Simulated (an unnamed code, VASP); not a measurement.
## KBeBr in VASP and in the unnamed code

The input INCAR:

```
PREC = Accurate ; ENCUT = 600
EDIFF = 1E-6 ; ISMEAR = 0
SIGMA = 0.1 ; LREAL = F
LASPH = T ; NELM = 100
ALGO = Normal ; ISIF = 3
LWAVE = F ; LCHARG = F
GGA = PE ; IBRION = 2
NSW = 90 ; EDIFFG = -0.04
```

KPOINTS

```
regular mesh
0
Gamma
  4 4 4
```

Contents of POSCAR:

```
KBeBr
1.0
    4.7054698000      0.0000000000      0.0000000000
    0.0000000000      4.7054698000      0.0000000000
    0.0000000000      0.0000000000      6.6545392000
K Be Br
2 2 2
Direct
    0.5000000000      0.5000000000      0.5000000000
    0.0000000000      0.0000000000      0.5000000000
    0.0000000000      0.0000000000      0.0000000000
    0.5000000000      0.5000000000      0.0000000000
    0.5000000000      0.0000000000      0.7500000000
    0.0000000000      0.5000000000      0.2500000000
```

Input for the unnamed code:

```yaml
crystal:
  lattice:
    - [4.7054698, 0.0, 0.0]
    - [0.0, 4.7054698, 0.0]
    - [0.0, 0.0, 6.6545392]
  atoms:
    - { symbol: K, position: [0.5, 0.5, 0.5] }
    - { symbol: K, position: [0.0, 0.0, 0.5] }
    - { symbol: Be, position: [0.0, 0.0, 0.0] }
    - { symbol: Be, position: [0.5, 0.5, 0.0] }
    - { symbol: Br, position: [0.5, 0.0, 0.75] }
    - { symbol: Br, position: [0.0, 0.5, 0.25] }
basis:
  ecutwfc: 420
kpoints:
  mp_grid: { grid: [4, 4, 4] }
hamiltonian:
  xc: pbe
scf:
  occupations: { method: gaussian, width: 0.1 }
  lower_state_search: "off"
output:
  forces: true
  stress: true
  eigenvalues: true
relax:
  adjacent_minimum: "off"
  f_tol: 0.04
  max_steps: 70
  cell: { stress_tol: 0.4 }
```

Alike in both runs: task relaxation of cell and atoms; functional PBE; k mesh 4 × 4 × 4; occupations gaussian, width 0.1 eV; no spin polarisation.

```csv
,VASP,unnamed code
version,VASP 6.6.1,unnamed code
potentials or method,"VASP PAW PBE potentials, release 64 (K_sv, Be, Br), cutoff 600 eV","scalar-relativistic, plane waves, PAW"
valence electrons in the cell,36,36
```

```csv
,VASP,unnamed code,unnamed code less VASP
"gap on the k mesh at the Fermi level, each at its own relaxed structure (eV)",1.54,1.61,+0.076
relaxed volume (Å³/atom),46.79,47.87,+1.079
relaxed length of the cell vector where the two differ most in proportion (Å),7.814,7.890,+0.0761
```

Noted on VASP's run: the volume moved by over 15 %.

Cost of the runs:

|  | VASP | unnamed code |
| --- | --- | --- |
| wall time | not given | 65 s |
| run on | 1 core | 1 thread |
| processor | Intel Xeon 6975P-C (Granite Rapids) | Arm Neoverse V1 |
| launch command | `mpirun -np 1 vasp_std > vasp.out` | `dft run input.yaml --threads 1 --pin off --max-ram 2048MiB --backend cpu --events-out ev --progress --plain --runs-dir out` |

Each time is that of a single run on a shared host, so it is rough. The unnamed code's time covers its whole relaxation, of 12 steps. The unnamed code was a development build. These times show the scale of the cost.
